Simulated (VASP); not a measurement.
# ZnSe (F-43m) in VASP: further runs

Runs on ZnSe. Level: LDA. Tasks: vibrations by perturbation theory.

Program: VASP 6.6.1. These are calculated values, not measurements. Logs are shortened: lines on timing, memory, paths and dates and some standing lists are left out, and cuts for length are marked.

### Step 1. The cell of the first run

It takes space group F-43m (No. 216, cubic). The conventional cell has a = 5.530 Å, b = 5.530 Å, c = 5.530 Å, α = 90.00°, β = 90.00°, γ = 90.00°. Zn (site symmetry -43m) has 4 Se at 2.39 Å within 3.2 Å. Se (site symmetry -43m) has 4 Zn at 2.39 Å within 3.2 Å.

### Step 2. Vibrations by perturbation theory, LDA (21.14 Å³/atom)

INCAR reads:

```
PREC = Accurate
ENCUT = 500
EDIFF = 1E-8
ISMEAR = 0
SIGMA = 0.01
LREAL = False
LASPH = True
NELM = 120
ALGO = Normal
ISIF = 2
LWAVE = False
LCHARG = True
GGA = CA
NBANDS = 16
IBRION = 8
NSW = 1
LEPSILON = True
GGA_COMPAT = False
```

KPOINTS reads:

```
Automatic mesh
0
Gamma
  8 8 8
```

POSCAR reads:

```
ZnSe
1.0
    0.0000000000      2.7650844389      2.7650844389
    2.7650844389      0.0000000000      2.7650844389
    2.7650844389      2.7650844389      0.0000000000
Zn Se
1 1
Direct
    0.0000000000      0.0000000000      0.0000000000
    0.2500000000      0.2500000000      0.2500000000
```

Potentials or basis: VASP PAW LDA potentials, release 64 (Zn, Se).

Run with:

```bash
$ cat potpaw_LDA.64/Zn/POTCAR potpaw_LDA.64/Se/POTCAR > POTCAR
$ mpirun -np 1 vasp_std > vasp.out
```

OUTCAR:

```text
PREC = Accurate
   ENCUT = 500
   EDIFF = 1E-8
   ISMEAR = 0
   LREAL = False
   LASPH = True
   NELM = 120
   ISIF = 2
   GGA = CA
   IBRION = 8
   NSW = 1
   LEPSILON = True

 ion  position               nearest neighbor table
   1  0.000  0.000  0.000-   2 2.39   2 2.39   2 2.39   2 2.39
   2  0.250  0.250  0.250-   1 2.39   1 2.39   1 2.39   1 2.39

  LATTYP: Found a face centered cubic cell.
 ALAT       =     5.5301688778

  Lattice vectors:

 A1 = (   0.0000000000,   2.7650844389,   2.7650844389)
 A2 = (   2.7650844389,   0.0000000000,   2.7650844389)
 A3 = (   2.7650844389,   2.7650844389,   0.0000000000)

Analysis of symmetry for initial positions (statically):
=====================================================================
 Subroutine PRICEL returns:
 Original cell was already a primitive cell.

 Routine SETGRP: Setting up the symmetry group for a
 face centered cubic supercell.

 Subroutine GETGRP returns: Found 24 space group operations
 (whereof 24 operations were pure point group operations)
 out of a pool of 48 trial point group operations.

The static configuration has the point symmetry T_d .

Analysis of symmetry for dynamics (positions and initial velocities):
=====================================================================
 Subroutine PRICEL returns:
 Original cell was already a primitive cell.

 Routine SETGRP: Setting up the symmetry group for a
 face centered cubic supercell.

 Subroutine GETGRP returns: Found 24 space group operations
 (whereof 24 operations were pure point group operations)
 out of a pool of 48 trial point group operations.

The dynamic configuration has the point symmetry T_d .

 Subroutine INISYM returns: Found 24 space group operations
 (whereof 24 operations are pure point group operations),
 and found     1 'primitive' translations

----------------------------------------------------------------------------------------

                                     Primitive cell

  volume of cell :      42.2820

  direct lattice vectors                    reciprocal lattice vectors
     0.000000000  2.765084439  2.765084439    -0.180826304  0.180826304  0.180826304
     2.765084439  0.000000000  2.765084439     0.180826304 -0.180826304  0.180826304
     2.765084439  2.765084439  0.000000000     0.180826304  0.180826304 -0.180826304

  length of vectors
     3.910419915  3.910419915  3.910419915     0.313200346  0.313200346  0.313200346

  position of ions in fractional coordinates (direct lattice)
     0.000000000  0.000000000  0.000000000
     0.250000000  0.250000000  0.250000000

  ion indices of the primitive-cell ions
   primitive index   ion index
                 1           1
                 2           2

----------------------------------------------------------------------------------------

 KPOINTS: Automatic mesh

Automatic generation of k-mesh.
 Grid dimensions read from file:
 generate k-points for:    8    8    8

 Generating k-lattice:

  Cartesian coordinates                     Fractional coordinates (reciprocal lattice)
    -0.022603288  0.022603288  0.022603288     0.125000000  0.000000000  0.000000000
     0.022603288 -0.022603288  0.022603288     0.000000000  0.125000000  0.000000000
[... 606 lines left out ...]
  free energy    TOTEN  =        -0.85387973 eV

  energy without entropy =       -0.85387973

------------------------ aborting loop because EDIFF is reached ----------------------------------------

--------------------------------------- Ionic step        2  -------------------------------------------

------------------------ aborting loop because EDIFF is reached ----------------------------------------

--------------------------------------- Ionic step        3  -------------------------------------------

------------------------ aborting loop because EDIFF is reached ----------------------------------------

 PIEZOELECTRIC TENSOR FIELD DIRECTION 3  (e Angst)
 -----------------------------------------------------------------------------
    -0.00003 -1.80038  0.00000           (  0.00000  0.03314  0.00000)
    -1.80038 -0.00003  0.00000           (  0.03314  0.00000  0.00000)
     0.00000  0.00000 -0.00154           (  0.00000  0.00000 -0.00000)

 PIEZOELECTRIC TENSOR FIELD DIRECTION 3  (C/m^2)
 -----------------------------------------------------------------------------
    -0.00001 -0.68221  0.00000
    -0.68221 -0.00001  0.00000
     0.00000  0.00000 -0.00058

--------------------------------------- Ionic step        4  -------------------------------------------

------------------------ aborting loop because EDIFF is reached ----------------------------------------

[... ionic steps 5 to 6 ...]

--------------------------------------- Ionic step        7  -------------------------------------------

 Free energy of the ion-electron system (eV)
  ---------------------------------------------------
  ---------------------------------------------------
  free energy    TOTEN  =        -0.08228628 eV

  energy without entropy =       -0.08228628

------------------------ aborting loop because EDIFF is reached ----------------------------------------

 INTERNAL STRAIN TENSOR  FOR ION    2  DIRECTION 1   (eV/Angst):
 -----------------------------------------------------------------------------
     0.00382  0.00000  0.00000
     0.00000  0.00441 -7.08186
     0.00000 -7.08186  0.00441

 MACROSCOPIC STATIC DIELECTRIC TENSOR (including local field effects in DFT)
 ------------------------------------------------------
           7.933711    -0.000000    -0.000000
          -0.000000     7.933711     0.000000
          -0.000000     0.000000     7.933711
 ------------------------------------------------------

 PIEZOELECTRIC TENSOR (including local field effects)  for field in x, y, z        (e  Angst)
          XX          YY          ZZ          XY          YZ          ZX
  --------------------------------------------------------------------------------
  x     0.00000     0.00000     0.00000     0.00000    -1.81708     0.00000
  y     0.00000    -0.00000     0.00000     0.00000    -0.00000    -1.81708
  z     0.00000     0.00000    -0.00000    -1.81708     0.00000     0.00000

 PIEZOELECTRIC TENSOR (including local field effects)  for field in x, y, z        (C/m^2)
          XX          YY          ZZ          XY          YZ          ZX
  --------------------------------------------------------------------------------
  x     0.00000     0.00000     0.00000     0.00000    -0.68854     0.00000
  y     0.00000    -0.00000     0.00000     0.00000    -0.00000    -0.68854
  z     0.00000     0.00000    -0.00000    -0.68854     0.00000     0.00000

 BORN EFFECTIVE CHARGES (including local field effects) (in |e|, cummulative output)
 ---------------------------------------------------------------------------------
 ion    1
    1     1.97100    -0.00000    -0.00000
    2     0.00000     1.97100    -0.00000
    3     0.00000     0.00000     1.97100
 ion    2
    1    -1.97100     0.00000     0.00000
    2    -0.00000    -1.97100     0.00000
    3    -0.00000    -0.00000    -1.97100

 INTERNAL STRAIN TENSOR FOR ION    2 for displacements in x,y,z  (eV/Angst):
          X           Y           Z          XY          YZ          ZX
  --------------------------------------------------------------------------------
  x     0.00000     0.00000     0.00000     0.00000    -7.08186     0.00000
  y     0.00000     0.00000     0.00000     0.00000     0.00000    -7.08186
  z     0.00000     0.00000     0.00000    -7.08186     0.00000     0.00000

 SECOND DERIVATIVES (NOT SYMMETRIZED)
 ------------------------------------
               1X          1Y          1Z          2X          2Y          2Z
  1X    -6.804995    0.000000    0.000000    6.804995    0.000000    0.000000
  1Y     0.000000   -6.804995    0.000000    0.000000    6.804995    0.000000
  1Z     0.000000    0.000000   -6.804995    0.000000    0.000000    6.804995
  2X     6.807509    0.000000    0.000000   -6.807509    0.000000    0.000000
  2Y     0.000000    6.807509    0.000000    0.000000   -6.807509    0.000000
  2Z     0.000000    0.000000    6.807509    0.000000    0.000000   -6.807509

 Eigenvectors and eigenvalues of the dynamical matrix
 ----------------------------------------------------

   1 f  =    6.819462 THz    42.847944 2PiTHz  227.472771 cm-1    28.203016 meV
             X         Y         Z           dx          dy          dz
      0.000000  0.000000  0.000000     0.000000    0.739535    0.000000
      1.382542  1.382542  1.382542     0.000000   -0.673118    0.000000
[... 21 lines left out ...]
   6 f/i=    0.000627 THz     0.003940 2PiTHz    0.020917 cm-1     0.002593 meV
             X         Y         Z           dx          dy          dz
      0.000000  0.000000  0.000000     0.000000    0.000000   -0.673118
      1.382542  1.382542  1.382542     0.000000    0.000000   -0.739535

--------------------------------------------------------------------------------------------------------

 MACROSCOPIC STATIC DIELECTRIC TENSOR IONIC CONTRIBUTION
 ------------------------------------------------------
           2.442724    -0.000000    -0.000000
          -0.000000     2.442724    -0.000000
          -0.000000    -0.000000     2.442724
 ------------------------------------------------------

 ELASTIC MODULI CONTR FROM IONIC RELAXATION (kBar)
 Direction    XX          YY          ZZ          XY          YZ          ZX
 --------------------------------------------------------------------------------
 XX          -0.0000     -0.0000     -0.0000      0.0000      0.0000      0.0000
 YY          -0.0000     -0.0000     -0.0000      0.0000      0.0000      0.0000
 ZZ          -0.0000     -0.0000     -0.0000      0.0000      0.0000      0.0000
 XY           0.0000      0.0000      0.0000   -279.3950      0.0000      0.0000
 YZ           0.0000      0.0000      0.0000      0.0000   -279.3950      0.0000
 ZX           0.0000      0.0000      0.0000      0.0000      0.0000   -279.3950
 --------------------------------------------------------------------------------

 PIEZOELECTRIC TENSOR IONIC CONTR  for field in x, y, z        (C/m^2)
          XX          YY          ZZ          XY          YZ          ZX
  --------------------------------------------------------------------------------
  x    -0.00000    -0.00000    -0.00000    -0.00000     0.77735    -0.00000
  y    -0.00000    -0.00000    -0.00000    -0.00000    -0.00000     0.77735
  z    -0.00000    -0.00000    -0.00000     0.77735    -0.00000    -0.00000
```

It took 18 min on 1 thread of Intel Xeon 8259CL, shared host; peak memory 0.26 GiB.

Results:

```
Electronic dielectric tensor (diagonal)                 : 7.93
Born charges (mean of the diagonal)                     : Zn +1.97; Se -1.97 e
Highest phonon frequency at Γ, LO-TO splitting left out : 227 cm⁻¹
```

Phonon frequencies in cm⁻¹ (negative: imaginary):
```tsv
q point	frequencies
(0.000, 0.000, 0.000)	0 0 0 227 227 227
```

Electronic dielectric tensor:
```
7.93 0.00 0.00
0.00 7.93 0.00
0.00 0.00 7.93
```

Born effective charge tensors (e):
atom 1, Zn
```
1.97 0.00 0.00
0.00 1.97 0.00
0.00 0.00 1.97
```
atom 2, Se
```
-1.97  0.00  0.00
 0.00 -1.97  0.00
 0.00  0.00 -1.97
```

Caveat: the cell stands under pressure or tension, which shifts response properties.

(Continued in part 2 of 3.)
